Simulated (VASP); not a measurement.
A run of VASP 6.6.1 is set up as follows.

The input INCAR:

```
PREC = Accurate
ENCUT = 520
EDIFF = 1E-7
ISMEAR = 0
SIGMA = 0.1
LREAL = F
LASPH = T
NELM = 60
ALGO = Normal
ISIF = 2
LWAVE = F
LCHARG = F
GGA = PE
NBANDS = 24
```

File KPOINTS:

```
regular mesh
0
Gamma
  8 8 8
```

The input POSCAR:

```
MnB6
1.0
    2.5411771374     -2.9228505010      0.0000000000
    2.5411771374      2.9228505010      0.0000000000
    0.0000000000      0.0000000000      3.6201520756
Mn B
1 6
Direct
    0.0000000000      0.0000000000      0.0000000000
    0.5000000000      0.0000000000      0.2538647054
    0.0000000000      0.5000000000      0.7461352946
    0.5000000000      0.0000000000      0.7461352946
    0.0000000000      0.5000000000      0.2538647054
    0.8015395807      0.8015395807      0.5000000000
    0.1984604193      0.1984604193      0.5000000000
```

Potentials or basis: VASP PAW PBE potentials, release 64 (Mn_pv, B).

Command:

```console
$ cat potpaw_PBE.64/Mn_pv/POTCAR potpaw_PBE.64/B/POTCAR > POTCAR
$ mpirun -np 1 vasp_std > vasp.out
```

**Question.** Estimate the pressure.

**Answer.** 0.0 GPa.

**Question.** What does it give for the band gap on the k mesh?

**Answer.** Zero (an odd number of electrons rules out a gap without spin polarisation).

Stress tensor (GPa, compression positive):
```
-0.04  0.00  0.00
 0.00  0.10  0.00
 0.00  0.00  0.00
```

Caveat: the run has no spin polarisation. Spin polarisation is off, so any magnetic state and its effect on volume and gap are missing.

Timing: the PBE single point behind this (7 atoms in its input) took 3.8 min of wall time on one MPI rank of Intel Xeon 8259CL. The host was shared, so the time is rough.
